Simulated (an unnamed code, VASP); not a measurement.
# Two plane-wave programs on TaO3

File INCAR:

```
SYSTEM = TaO3
  ALGO = Normal
  DIPOL = 0.5 0.5 0.295
  EDIFF = 1E-6
  ENCUT = 520
  GGA = PE
  GGA_COMPAT = .FALSE.
  IDIPOL = 3
  ISIF = 2
  ISMEAR = 0
  ISPIN = 2
  IVDW = 12
  LASPH = .TRUE.
  LCHARG = .TRUE.
  LDIPOL = .TRUE.
  LELF = .TRUE.
  LMAXMIX = 4
  LORBIT = 11
  LREAL = .FALSE.
  LVACPOTAV = .TRUE.
  LVHAR = .TRUE.
  LWAVE = .FALSE.
  MAGMOM = 0 0 0 2
  NBANDS = 26
  NELM = 200
  NELMDL = -8
  PREC = Accurate
  SIGMA = 0.1
```

Contents of KPOINTS:

```
k-points
0
G
  9 9 1
  0 0 0
```

The input POSCAR:

```
TaO3
1.0
    3.0283507987      0.0000000000      0.0000000000
   -1.5141753994      2.6226287233      0.0000000000
    0.0000000000      0.0000000000     19.2525760668
Ta O
1 3
Direct
    0.0000000000      0.0000000000      0.2662650450
    0.3333333333      0.6666666667      0.3247656856
    0.6666666667      0.3333333333      0.2077644044
    0.8888888889      0.1111111111      0.3824203079
```

Input for the unnamed code:

```yaml
crystal:
  lattice:
    - [3.0283507987, 0.0, 0.0]
    - [-1.5141753994, 2.6226287233, 0.0]
    - [0.0, 0.0, 19.2525760668]
  atoms:
    - { symbol: Ta, position: [0.0, 0.0, 0.266265045] }
    - { symbol: O, position: [0.3333333333, 0.6666666667, 0.3247656856] }
    - { symbol: O, position: [0.6666666667, 0.3333333333, 0.2077644044] }
    - { symbol: O, position: [0.8888888889, 0.1111111111, 0.3824203079], spin: 2.0 }
basis:
  ecutwfc: 420
kpoints:
  mp_grid: { grid: [9, 9, 1] }
hamiltonian:
  xc: pbe
  pseudopotentials: { kind: paw, paw: { folder: soft_1 } }
  dispersion: d3bj
scf:
  occupations: { method: gaussian, width: 0.1 }
output:
  forces: true
  eigenvalues: true
  populations: true
magnetization:
  spin_polarized: true
efield:
  axis: 3
  dipole_correction: true
  ramp_width: 0.04
```

Alike in both runs: task single point; functional PBE; dispersion D3(BJ); k mesh 9 × 9 × 1; occupations gaussian, width 0.1 eV; collinear spin.

|  | VASP | unnamed code |
| --- | --- | --- |
| version | VASP 6.6.1 | unnamed code |
| potentials or method | VASP PAW PBE potentials, release 64 (Ta_pv, O) | scalar-relativistic, plane waves, PAW |
| plane-wave cutoff (eV) | 520 | 420 |
| valence electrons in the cell | 29 | 31 |

VASP gave:

| Property | Result |
| --- | --- |
| gap on the k mesh at the Fermi level (eV) | none |
| rms of the force components (eV/Å) | 1.648 |
| net moment per atom (μB) | 0.25 |
| size of the moment on the site where the two differ most (μB) | 0.18 |
| work function, face that differs most (eV) | 5.10 |

Question: Estimate the unnamed code's values.

Answer: gap on the k mesh at the Fermi level (eV): none; rms of the force components (eV/Å): 1.691; net moment per atom (μB): 0.25; size of the moment on the site where the two differ most (μB): 0.10; work function, face that differs most (eV): 5.05.

Site moments also hang on the region over which each program counts them. Atom by atom the forces differ by 0.054 eV/Å (rms over components). A gap of «none» marks a metal or a gap that the smearing closes. VASP's potentials hold 29 valence electrons a cell and the unnamed code's 31, so a difference there can come from the potentials and not from the codes. The unnamed code's warnings: stability check not made.

Neither program's run includes spin-orbit coupling.

How long it took:

|  | unnamed code | VASP |
| --- | --- | --- |
| wall time | 26 s | not given |
| run on | 1 thread | 1 core |
| processor | Arm Neoverse V1 | virtual AMD Turin |
| launch command | `dft run input.yaml --threads 1 --pin off --max-ram 3072MiB --backend cpu --events-out ev --progress --plain --runs-dir out` | `mpirun -np 1 vasp_std > vasp.out` |

Each run was timed once on a host shared with other jobs, which can slow it. A time includes anything else that the run computed. The unnamed code was a development build. These times show the scale of the cost.
